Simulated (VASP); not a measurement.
# NbAs (F-43m) in VASP: a series of runs

The runs below take NbAs through single point, relaxation of cell and atoms, with r2SCAN.

Program: VASP 6.6.1. These are calculated values, not measurements. Logs are shortened: lines on timing, memory, paths and dates and some standing lists are left out, and cuts for length are marked.

**1. The cell of the first run**

The structure is cubic, space group F-43m (No. 216). Conventional cell: a = 5.852 Å, b = 5.852 Å, c = 5.852 Å, α = 90.00°, β = 90.00°, γ = 90.00°. Nb (site symmetry -43m) has 4 As at 2.53 Å within 3.3 Å. Within 3.3 Å of As (site symmetry -43m) lie 4 Nb at 2.53 Å.

**2. Single point, r2SCAN, collinear spin**

POSCAR reads:

```
NbAs
1.0
    0.0000000000      2.9260238529      2.9260238529
    2.9260238529      0.0000000000      2.9260238529
    2.9260238529      2.9260238529      0.0000000000
Nb As
1 1
Direct
    0.0000000000      0.0000000000      0.0000000000
    0.2500000000      0.2500000000      0.2500000000
```

INCAR.step1 reads:

```
SYSTEM = NbAs
PREC = Accurate
ENCUT = 520
ISMEAR = 0
SIGMA = 0.1
LREAL = .False.
LASPH = .True.
NELM = 150
ISPIN = 2
MAGMOM = 2.5 0
LMAXMIX = 4
NBANDS = 20
GGA = PE
ALGO = Normal
EDIFF = 1E-4
LWAVE = .True.
LCHARG = .False.
```

INCAR.step2 reads:

```
SYSTEM = NbAs
PREC = Accurate
ENCUT = 520
EDIFF = 1E-7
ISMEAR = 0
SIGMA = 0.1
LREAL = .False.
LASPH = .True.
NELM = 150
ALGO = Normal
ISIF = 2
LWAVE = .False.
LCHARG = .False.
ISPIN = 2
MAGMOM = 2.5 0
LORBIT = 11
LMAXMIX = 4
METAGGA = R2SCAN
LMIXTAU = .True.
NBANDS = 20
ISTART = 1
```

KPOINTS reads:

```
Automatic mesh
0
Gamma
  12 12 12
  0 0 0
```

Potentials or basis: VASP PAW PBE potentials, release 64 (Nb_sv, As).

Command:

```bash
$ cat potpaw_PBE.64/Nb_sv/POTCAR potpaw_PBE.64/As/POTCAR > POTCAR
$ cp INCAR.step1 INCAR
$ mpirun -np 1 vasp_std > vasp.out
$ cp INCAR.step2 INCAR
$ mpirun -np 1 vasp_std > vasp.out
```

OUTCAR:

```text
SYSTEM = NbAs
   PREC = Accurate
   ENCUT = 520
   EDIFF = 1E-7
   ISMEAR = 0
   LREAL = .False.
   LASPH = .True.
   NELM = 150
   ISIF = 2
   ISPIN = 2
   LORBIT = 11
   METAGGA = R2SCAN
   ISTART = 1

 ion  position               nearest neighbor table
   1  0.000  0.000  0.000-   2 2.53   2 2.53   2 2.53   2 2.53
   2  0.250  0.250  0.250-   1 2.53   1 2.53   1 2.53   1 2.53

  LATTYP: Found a face centered cubic cell.
 ALAT       =     5.8520477058

  Lattice vectors:

 A1 = (   0.0000000000,   2.9260238529,   2.9260238529)
 A2 = (   2.9260238529,   0.0000000000,   2.9260238529)
 A3 = (   2.9260238529,   2.9260238529,   0.0000000000)

Analysis of symmetry for initial positions (statically):
=====================================================================
 Subroutine PRICEL returns:
 Original cell was already a primitive cell.

 Routine SETGRP: Setting up the symmetry group for a
 face centered cubic supercell.

 Subroutine GETGRP returns: Found 24 space group operations
 (whereof 24 operations were pure point group operations)
 out of a pool of 48 trial point group operations.

The static configuration has the point symmetry T_d .

Analysis of symmetry for dynamics (positions and initial velocities):
=====================================================================
 Subroutine PRICEL returns:
 Original cell was already a primitive cell.

 Routine SETGRP: Setting up the symmetry group for a
 face centered cubic supercell.

 Subroutine GETGRP returns: Found 24 space group operations
 (whereof 24 operations were pure point group operations)
 out of a pool of 48 trial point group operations.

The dynamic configuration has the point symmetry T_d .

Analysis of structural, dynamic, and magnetic symmetry:
=====================================================================
 Subroutine PRICEL returns:
 Original cell was already a primitive cell.

 Routine SETGRP: Setting up the symmetry group for a
 face centered cubic supercell.

 Subroutine GETGRP returns: Found 24 space group operations
 (whereof 24 operations were pure point group operations)
 out of a pool of 48 trial point group operations.

The overall configuration has the point symmetry T_d .

 Subroutine INISYM returns: Found 24 space group operations
 (whereof 24 operations are pure point group operations),
 and found     1 'primitive' translations

----------------------------------------------------------------------------------------

                                     Primitive cell

  volume of cell :      50.1030

  direct lattice vectors                    reciprocal lattice vectors
     0.000000000  2.926023853  2.926023853    -0.170880357  0.170880357  0.170880357
     2.926023853  0.000000000  2.926023853     0.170880357 -0.170880357  0.170880357
     2.926023853  2.926023853  0.000000000     0.170880357  0.170880357 -0.170880357

  length of vectors
     4.138022617  4.138022617  4.138022617     0.295973460  0.295973460  0.295973460

  position of ions in fractional coordinates (direct lattice)
     0.000000000  0.000000000  0.000000000
     0.250000000  0.250000000  0.250000000

  ion indices of the primitive-cell ions
   primitive index   ion index
                 1           1
                 2           2

----------------------------------------------------------------------------------------

 KPOINTS: Automatic mesh

Automatic generation of k-mesh.
 Grid dimensions read from file:
 generate k-points for:   12   12   12

 Generating k-lattice:

  Cartesian coordinates                     Fractional coordinates (reciprocal lattice)
    -0.014240030  0.014240030  0.014240030     0.083333333  0.000000000  0.000000000
     0.014240030 -0.014240030  0.014240030     0.000000000  0.083333333  0.000000000
     0.014240030  0.014240030 -0.014240030     0.000000000  0.000000000  0.083333333

  Length of vectors
     0.024664455  0.024664455  0.024664455

  Shift w.r.t. Gamma in fractional coordinates (k-lattice)
     0.000000000  0.000000000  0.000000000

 Subroutine IBZKPT returns following result:
 ===========================================

 Found     72 irreducible k-points:

 Following reciprocal coordinates:
            Coordinates               Weight
  0.000000  0.000000  0.000000      1.000000
  0.083333  0.000000  0.000000      8.000000
  0.166667  0.000000  0.000000      8.000000
  0.250000  0.000000  0.000000      8.000000
  0.333333  0.000000  0.000000      8.000000
  0.416667  0.000000  0.000000      8.000000
[... 16 lines left out ...]
  0.500000  0.166667  0.000000     24.000000
 -0.416667  0.166667  0.000000     24.000000
 [... further k-points ...]
   k-points           NKPTS =     72   k-points in BZ     NKDIM =     72   number of bands    NBANDS=     20
   number of dos      NEDOS =    301   number of ions     NIONS =      2
   total plane-waves  NPLWV =  32768
   dimension x,y,z NGX =    32 NGY =   32 NGZ =   32
   dimension x,y,z NGXF=    64 NGYF=   64 NGZF=   64
   ions per type =               1   1
   NGX,Y,Z   is equivalent  to a cutoff of  12.86, 12.86, 12.86 a.u.
   NGXF,Y,Z  is equivalent  to a cutoff of  25.71, 25.71, 25.71 a.u.
 SYSTEM =  NbAs
   PREC   = accura    normal or accurate (medium, high low for compatibility)
   ISTART =      1    job   : 0-new  1-cont  2-samecut
   ICHARG =      0    charge: 1-file 2-atom 10-const
   ISPIN  =      2    spin polarized calculation?
   LNONCOLLINEAR =      F non collinear calculations
   LSORBIT =      F    spin-orbit coupling
   LASPH  =      T    aspherical Exc in radial PAW
   ENCUT  =  520.0 eV  38.22 Ry    6.18 a.u.   7.69  7.69  7.69*2*pi/ulx,y,z
   NELM   =    150;   NELMIN=  2; NELMDL=  0     # of ELM steps
   EDIFF  = 0.1E-06   stopping-criterion for ELM
   LREAL  =      F    real-space projection
   EDIFFG = 0.1E-05   stopping-criterion for IOM
   NSW    =      0    number of steps for IOM
   IBRION =     -1    ionic relax: 0-MD 1-quasi-New 2-CG
   NFREE  =      0    steps in history (QN), initial steepest desc. (CG)
   ISIF   =      2    stress and relaxation
   ISYM   =      2    0-nonsym 1-usesym 2-fastsym
   POTIM  = 0.5000    time-step for ionic-motion
   TEBEG  =    0.0;   TEEND  =   0.0 temperature during run
   PSTRESS=    0.0 pullay stress
   NELECT =      18.0000    total number of electrons
   NUPDOWN=      -1.0000    fix difference up-down
   EMIN   =  10.00;   EMAX   =-10.00  energy-range for DOS
   EFERMI =   0.00;   METHOD = LEGACY
   ISMEAR =     0;   SIGMA  =   0.10  broadening in eV -4-tet -1-fermi 0-gaus
   EFERMI_NEDOS =   21; number of points for ismear=-14 and -15
   IALGO  =     38    algorithm
   IMIX   =      4    mixing-type and parameters
     AMIX     =   0.40;   BMIX     =  1.00
     AMIX_MAG =   1.60;   BMIX_MAG =  1.00
  volume/ion in A,a.u.               =      25.05       169.06
  Fermi-wavevector in a.u.,A,eV,Ry     =   1.163799  2.199260 18.428098  1.354427
  Thomas-Fermi vector in A             =   2.300344
   LORBIT       =     11    0 simple, 1 ext, 2 COOP (PROOUT), +10 PAW based schemes
   METAGGA = R2SCAN    functional components
   LHFCALC =     F    Hartree Fock is set to
   AEXX    =    0.0000 exact exchange contribution
   IVDW    =     0    specifies the selected vdW correction
   LEPSILON=     F    determine dielectric tensor
   LRPA    =     F    only Hartree local field effects (RPA)
 spin polarized calculation
 Gauss-broadening in eV      SIGMA  =   0.10
  energy-cutoff  :      520.00
  volume of cell :       50.10
 maximum number of plane-waves:      1369
   NGX = 15   NGY = 15   NGZ = 15

 number of electron      18.0000001 magnetization       0.0030822

 number of electron      18.0000001 magnetization      -0.0005205

 Free energy of the ion-electron system (eV)
  ---------------------------------------------------
  ext. energy  EPLUGINS =         0.00000000
  ---------------------------------------------------
  free energy    TOTEN  =       -39.18021652 eV

  energy without entropy =      -39.16547694  energy(sigma->0) =      -39.17284673

 E-fermi :   5.7141     XC(G=0): -10.3870

 val. band max:        5.7135967578   @ k =  -0.4167   0.1667   0.0833
 cond. band min:       5.7346290798   @ k =  -0.3333   0.4167   0.1667
 fundamental gap:      0.0210323220
 Fermi energy:         5.7141310467

 spin component 1

 k-point     1 :       0.0000    0.0000    0.0000
  band No.  band energies     occupation
      1     -51.7409      1.00000
      2     -27.0942      1.00000
      3     -27.0942      1.00000
      4     -27.0942      1.00000
      5      -6.5875      1.00000
      6       1.9845      1.00000
[... 12 lines left out ...]
     19      18.9002      0.00000
     20      18.9002      0.00000

 k-point     2 :       0.0833    0.0000    0.0000
  band No.  band energies     occupation
      1     -51.7407      1.00000
      2     -27.0987      1.00000
      3     -27.0949      1.00000
      4     -27.0949      1.00000
      5      -6.5337      1.00000
      6       1.8915      1.00000
[... 12 lines left out ...]
     19      18.6157      0.00000
     20      18.6157      0.00000
[... 465 lines left out ...]
      3     -27.1133      1.00000
      4     -27.1079      1.00000
      5      -5.6654      1.00000
      6       1.4050      1.00000
[... 12 lines left out ...]
     19      19.7721      0.00000
     20      19.8711      0.00000

 k-point    24 :      -0.4167    0.1667    0.0000
  band No.  band energies     occupation
      1     -51.7369      1.00000
      2     -27.1567      1.00000
      3     -27.1152      1.00000
      4     -27.1067      1.00000
      5      -5.6506      1.00000
      6       1.4980      1.00000
[... 12 lines left out ...]
     19      19.3936      0.00000
     20      19.4232      0.00000

 [... further k-points ...]

 spin component 2

 k-point     1 :       0.0000    0.0000    0.0000
  band No.  band energies     occupation
      1     -51.7412      1.00000
      2     -27.0945      1.00000
      3     -27.0945      1.00000
      4     -27.0945      1.00000
      5      -6.5876      1.00000
      6       1.9844      1.00000
[... 12 lines left out ...]
     19      18.9000      0.00000
     20      18.9000      0.00000

 k-point     2 :       0.0833    0.0000    0.0000
  band No.  band energies     occupation
      1     -51.7409      1.00000
      2     -27.0990      1.00000
      3     -27.0951      1.00000
      4     -27.0951      1.00000
      5      -6.5338      1.00000
      6       1.8914      1.00000
[... 12 lines left out ...]
     19      18.6155      0.00000
     20      18.6155      0.00000
[... 465 lines left out ...]
      3     -27.1136      1.00000
      4     -27.1082      1.00000
      5      -5.6655      1.00000
      6       1.4048      1.00000
[... 12 lines left out ...]
     19      19.7718      0.00000
     20      19.8710      0.00000

 k-point    24 :      -0.4167    0.1667    0.0000
  band No.  band energies     occupation
      1     -51.7371      1.00000
      2     -27.1570      1.00000
      3     -27.1155      1.00000
      4     -27.1070      1.00000
      5      -5.6507      1.00000
      6       1.4979      1.00000
[... 12 lines left out ...]
     19      19.3934      0.00000
     20      19.4230      0.00000

 [... further k-points ...]

------------------------ aborting loop because EDIFF is reached ----------------------------------------

  FORCE on cell =-STRESS in cart. coord.  units (eV):
  Direction    XX          YY          ZZ          XY          YZ          ZX
  --------------------------------------------------------------------------------------
  -------------------------------------------------------------------------------------
  Total       -0.9787013     -0.9787013     -0.9787013      0.0000000     -0.0000000      0.0000000
  in kB      -31.2966006    -31.2966006    -31.2966006      0.0000000     -0.0000000      0.0000000
  external PRESSURE =     -31.2966006 kB  Pullay stress =       0.0000000 kB

 VOLUME and BASIS-vectors are now :
 -----------------------------------------------------------------------------
  energy-cutoff  :      520.00
  volume of cell :       50.10
      direct lattice vectors                 reciprocal lattice vectors
     0.000000000  2.926023853  2.926023853    -0.170880357  0.170880357  0.170880357
     2.926023853  0.000000000  2.926023853     0.170880357 -0.170880357  0.170880357
     2.926023853  2.926023853  0.000000000     0.170880357  0.170880357 -0.170880357

 POSITION                                       TOTAL-FORCE (eV/Angst)
 -----------------------------------------------------------------------------------
      0.00000      0.00000      0.00000        -0.000000     -0.000000      0.000000
      1.46301      1.46301      1.46301         0.000000      0.000000     -0.000000
 -----------------------------------------------------------------------------------
    total drift:                                0.000000      0.000000      0.000000

  FREE ENERGIE OF THE ION-ELECTRON SYSTEM (eV)
  ---------------------------------------------------
  free  energy   TOTEN  =       -39.1802165195 eV

  energy  without entropy=      -39.1654769373  energy(sigma->0) =      -39.17284673

 total charge

# of ion       s       p       d       tot
------------------------------------------
    1        2.157   5.972   2.446  10.576
    2        1.207   1.701   0.062   2.970
--------------------------------------------------
tot          3.364   7.673   2.508  13.546

 magnetization (x)

# of ion       s       p       d       tot
------------------------------------------
    1       -0.000   0.000  -0.001  -0.001
    2       -0.000   0.000  -0.000  -0.000
--------------------------------------------------
tot         -0.000   0.000  -0.001  -0.001
```

Run time: 33 min. Hardware: 1 thread of Intel Xeon 8259CL, shared host; peak memory 0.27 GiB.

Results:

| Quantity | Value |
| --- | --- |
| Free energy | -39.1802 eV |
| Pressure | -3.1 GPa |
| Band gap on the k mesh | zero (filled and empty bands overlap) |
| Net moment | 0.00 μB per cell |
| Valence electrons inside the program's atomic spheres | Nb 10.58; As 2.97 |

Caveat: the cell stands under tension; the PAW data sets were made with another functional, which shifts forces and pressure a little.

**3. Single point, r2SCAN, collinear spin**

POSCAR is that of step 2.

INCAR.step1 reads:

```
SYSTEM = NbAs
ALGO = Normal ; EDIFF = 1E-4
ENCUT = 520 ; GGA = PE
ISMEAR = 0 ; ISPIN = 2
LASPH = .TRUE. ; LCHARG = .FALSE.
LMAXMIX = 4 ; LREAL = .FALSE.
LWAVE = .TRUE. ; MAGMOM = 0.5 0
NBANDS = 20 ; NELM = 150
PREC = Accurate ; SIGMA = 0.1
```

INCAR.step2 reads:

```
SYSTEM = NbAs
ALGO = Normal ; EDIFF = 1E-6
ENCUT = 520 ; ISIF = 2
ISMEAR = 0 ; ISPIN = 2
ISTART = 1 ; LASPH = .TRUE.
LCHARG = .FALSE. ; LMAXMIX = 4
LMIXTAU = .TRUE. ; LORBIT = 11
LREAL = .FALSE. ; LWAVE = .FALSE.
MAGMOM = 0.5 0 ; METAGGA = R2SCAN
NBANDS = 20 ; NELM = 150
PREC = Accurate ; SIGMA = 0.1
```

KPOINTS reads:

```
k-points
0
G
  12 12 12
  0 0 0
```

Potentials or basis: VASP PAW PBE potentials, release 64 (Nb_sv, As).

Command:

```bash
$ cat potpaw_PBE.64/Nb_sv/POTCAR potpaw_PBE.64/As/POTCAR > POTCAR
$ cp INCAR.step1 INCAR
$ mpirun -np 1 vasp_std > vasp.out
$ cp INCAR.step2 INCAR
$ mpirun -np 1 vasp_std > vasp.out
```

It took 19 min on 1 thread of Intel Xeon 8259CL, shared host; peak memory 0.26 GiB.

It converged, with:

| Quantity | Value |
| --- | --- |
| Free energy | -39.2644 eV |
| Pressure | -0.1 GPa |
| Net moment | 1.41 μB per cell |
| Site moments | Nb +1.15; As -0.07 μB |
| Valence electrons inside the program's atomic spheres | Nb 10.64; As 2.98 |

Levels at points of the mesh, in eV from the Fermi level:
Spin up:
| k point | band 7 | band 8 | band 9 | band 10 | band 11 | band 12 | band 13 | band 14 |
| --- | --- | --- | --- | --- | --- | --- | --- | --- |
| (0.00, 0.00, 0.00) | -3.61 | -3.61 | -0.46 | -0.46 | 2.56 | 5.68 | 5.68 | 5.68 |
| (0.50, 0.00, 0.00) | -3.25 | -3.25 | -0.02 | -0.02 | 0.56 | 3.33 | 3.33 | 4.70 |
| (0.50, 0.50, 0.00) | -2.23 | -2.23 | -0.99 | 0.26 | 0.51 | 1.36 | 1.36 | 6.85 |
Spin down:
```csv
k point,band 6,band 7,band 8,band 9,band 10,band 11
"(0.00, 0.00, 0.00)",-3.23,-3.23,-3.23,1.28,1.28,2.94
"(0.50, 0.00, 0.00)",-4.07,-2.78,-2.78,1.41,1.59,1.59
"(0.50, 0.50, 0.00)",-4.44,-2.02,-2.02,-0.40,1.92,2.12
```

Caveat: the PAW data sets were made with another functional, which shifts forces and pressure a little.

**4. Relaxation of cell and atoms, r2SCAN**

POSCAR is that of step 3.

INCAR.step1 reads:

```
SYSTEM = NbAs
PREC     = Accurate       ! precision mode
ENCUT    = 600            ! plane-wave cutoff, eV
ISMEAR   = 0              ! smearing method
SIGMA    = 0.1            ! smearing width, eV
LREAL    = .FALSE.        ! projectors in reciprocal space
LASPH    = .TRUE.         ! aspherical terms in the spheres
NELM     = 60             ! most SCF steps
GGA      = PE             ! functional
ALGO     = Normal         ! electronic algorithm
EDIFF    = 1E-4           ! SCF threshold, eV
LWAVE    = .TRUE.         ! write WAVECAR
LCHARG   = .FALSE.        ! write CHGCAR
```

INCAR.step2 reads:

```
SYSTEM = NbAs
PREC     = Accurate       ! precision mode
ENCUT    = 600            ! plane-wave cutoff, eV
EDIFF    = 1E-7           ! SCF threshold, eV
ISMEAR   = 0              ! smearing method
SIGMA    = 0.1            ! smearing width, eV
LREAL    = .FALSE.        ! projectors in reciprocal space
LASPH    = .TRUE.         ! aspherical terms in the spheres
NELM     = 60             ! most SCF steps
ALGO     = Normal         ! electronic algorithm
ISIF     = 3              ! what is computed and relaxed
LWAVE    = .FALSE.        ! write WAVECAR
LCHARG   = .FALSE.        ! write CHGCAR
METAGGA  = R2SCAN         ! meta-GGA
LMIXTAU  = .TRUE.       
IBRION   = 2              ! ionic algorithm
NSW      = 80             ! ionic steps
EDIFFG   = -0.01          ! ionic threshold
ISTART   = 1
```

KPOINTS reads:

```
Automatic mesh
0
G
  12 12 12
  0 0 0
```

Command:

```bash
$ cat potpaw_PBE.64/Nb_sv/POTCAR potpaw_PBE.64/As/POTCAR > POTCAR
$ cp INCAR.step1 INCAR
$ mpirun -np 1 vasp_std > vasp.out
$ cp INCAR.step2 INCAR
$ mpirun -np 1 vasp_std > vasp.out
```

Run time: 26 min. Hardware: 1 thread of Intel Xeon 8259CL, shared host; peak memory 0.24 GiB.

Results (log left out):

```
Free energy                           : -39.1961 eV
Relaxed volume                        : 24.23 Å³/atom
Relaxed cell                          : a = 4.092 Å, b = 4.092 Å, c = 4.092 Å, α = 60.00°, β = 60.00°, γ = 60.00°
Space group after relaxing (to 0.1 Å) : F-43m (No. 216)
Energy gained by relaxing             : 8.4 meV/atom
Ionic steps                           : 3
Pressure after relaxing               : 0.0 GPa
Band gap on the k mesh                : zero (bands 9 and 10 overlap by 0.51 eV)
```

The path:
```csv
step,energy change (eV),largest force (eV/Å),pressure (GPa),volume (Å³)
1,0.0000,0.0000,-3.14,50.10
2,0.0061,0.0000,4.16,46.63
3,-0.0167,0.0000,-0.02,48.46
```

Final structure:
```xyz
2
Lattice="0.0000 2.8936 2.8936 2.8936 0.0000 2.8936 2.8936 2.8936 0.0000" Properties=species:S:1:pos:R:3 pbc="T T T"
Nb    0.0000    0.0000    0.0000
As    1.4468    1.4468    1.4468
```

Levels at points of the mesh, in eV from the Fermi level:
| k point | band 6 | band 7 | band 8 | band 9 | band 10 | band 11 | band 12 | band 13 |
| --- | --- | --- | --- | --- | --- | --- | --- | --- |
| (0.00, 0.00, 0.00) | -3.83 | -3.83 | -3.83 | 0.05 | 0.05 | 2.63 | 5.73 | 5.73 |
| (0.50, 0.00, 0.00) | -4.51 | -3.39 | -3.39 | 0.42 | 0.42 | 0.64 | 3.37 | 3.37 |
| (0.50, 0.50, 0.00) | -5.05 | -2.42 | -2.42 | -1.09 | 0.88 | 0.95 | 1.41 | 1.41 |

Caveat: the PAW data sets were made with another functional, which shifts forces and pressure a little.

[end of part 1 of 2]

The gap in the log of VASP goes by the Fermi energy; the results here count the filled bands.